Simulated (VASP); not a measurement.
Al3S4I, 8 atoms in the cell. The structure is monoclinic, space group Pm (No. 6). Conventional cell: a = 6.392 Å, b = 3.672 Å, c = 9.409 Å, α = 90.00°, β = 108.76°, γ = 90.00°. Within 2.9 Å of Al (site symmetry m) lie 4 S at 2.22 to 2.37 Å. Al (site symmetry m) has 3 S at 2.23 to 2.43 Å and 2 I at 2.72 Å within 2.9 Å. Al (site symmetry m) has 4 S at 2.16 to 2.42 Å within 2.9 Å. Within 3.1 Å of S (site symmetry m) lie 3 Al at 2.31 to 2.37 Å. Within 2.9 Å of S (site symmetry m) lie 2 Al at 2.16 to 2.23 Å. Within 3.0 Å of S (site symmetry m) lie 3 Al at 2.28 to 2.42 Å. S (site symmetry m) has 3 Al at 2.22 to 2.43 Å within 2.9 Å. I (site symmetry m) has 2 Al at 2.72 Å and 3 S at 3.43 to 3.63 Å and 2 I at 3.67 Å within 3.7 Å. 

```yaml
Program: VASP 6.6.1
Task: single point
Functional: PBE
Potentials_or_basis: VASP PAW PBE potentials, release 64 (Al, S, I)
Cutoff: 520 eV
k_mesh: 4 × 2 × 2
Occupations: gaussian, width 0.1 eV
Spin: no spin polarisation
Dipole_correction: no
Further_INCAR_settings: ALGO = Normal; EDIFF = 1e-06; NBANDS = 30
```

Potentials or basis: VASP PAW PBE potentials, release 64 (Al, S, I).

Run with:

```sh
$ cat potpaw_PBE.64/Al/POTCAR potpaw_PBE.64/S/POTCAR potpaw_PBE.64/I/POTCAR > POTCAR
$ mpirun -np 1 vasp_std > vasp.out
```

Hardware: 1 thread of Intel(R) Xeon(R) 6975P-C (Granite Rapids), with other jobs on the host.

Task: Estimate the wall time of this run.

Result: It took 52 s on 1 thread of Intel(R) Xeon(R) 6975P-C (Granite Rapids), with other jobs on the host, peak memory 0.31 GiB. Counts: scf iterations 15, k points 12.
